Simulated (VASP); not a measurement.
In2PN: single point with PBE

Crystal: In2PN.

```
CELL_PARAMETERS angstrom
3.84183 0.00000 0.00000
-1.92092 3.32712 0.00000
0.00000 0.00000 6.37564
ATOMIC_POSITIONS crystal
N 0.66667 0.33333 0.00174
P 0.33333 0.66667 0.49373
In 0.66667 0.33333 0.66123
In 0.33333 0.66667 0.09330
```

| Item | Value |
| --- | --- |
| Program | VASP 6.6.1 |
| Task | single point |
| Functional | PBE |
| Potentials or basis | VASP PAW PBE potentials, release 64 (N, P, In_d) |
| Cutoff | 600 eV |
| k mesh | 6 × 6 × 4 |
| Occupations | fermi-dirac, width 0.02 eV |
| Spin | no spin polarisation |
| Dipole correction | no |
| Further INCAR settings | ALGO = Normal; EDIFF = 1e-06; NBANDS = 26; ISYM = 0 |

```
Pressure               : 2.6 GPa
Largest force          : 0.084 eV/Å
Band gap on the k mesh : zero (bands 18 and 19 overlap by 0.06 eV)
```

Forces on the atoms (eV/Å):
```
N    0.000  0.000  0.078
P    0.000  0.000 -0.084
In   0.000  0.000  0.008
In   0.000  0.000 -0.002
```

Stress tensor (GPa, compression positive):
```
2.44 0.00 0.00
0.00 2.44 0.00
0.00 0.00 2.85
```

Levels at points of the mesh, in eV from the Fermi level:
```
           k point  band 15  band 16  band 17  band 18  band 19  band 20  band 21  band 22
(0.00, 0.00, 0.00)    -1.95    -1.60    -0.96     0.05     0.05     2.66     5.16     5.16
(0.50, 0.00, 0.00)    -4.09    -3.03    -2.54    -1.17     1.64     2.54     3.29     4.65
(0.00, 0.50, 0.00)    -4.09    -3.03    -2.54    -1.17     1.64     2.54     3.29     4.65
(0.50, 0.50, 0.00)    -4.09    -3.03    -2.54    -1.17     1.64     2.54     3.29     4.65
(0.00, 0.00, 0.50)    -1.87    -1.87    -0.07    -0.07     0.45     2.97     3.42     5.30
(0.50, 0.00, 0.50)    -2.81    -2.60    -2.15    -1.51     1.14     2.23     3.52     3.87
(0.00, 0.50, 0.50)    -2.81    -2.60    -2.15    -1.51     1.14     2.23     3.52     3.87
(0.50, 0.50, 0.50)    -2.81    -2.60    -2.15    -1.51     1.14     2.23     3.52     3.87
```

It took 3.5 min on 1 thread of Intel Xeon 8481C, on a shared host, peak memory 0.35 GiB.

Caveat: semilocal functionals underestimate gaps, and a narrow one can read as zero; spin-orbit coupling is left out, which moves the levels of the heavy elements.
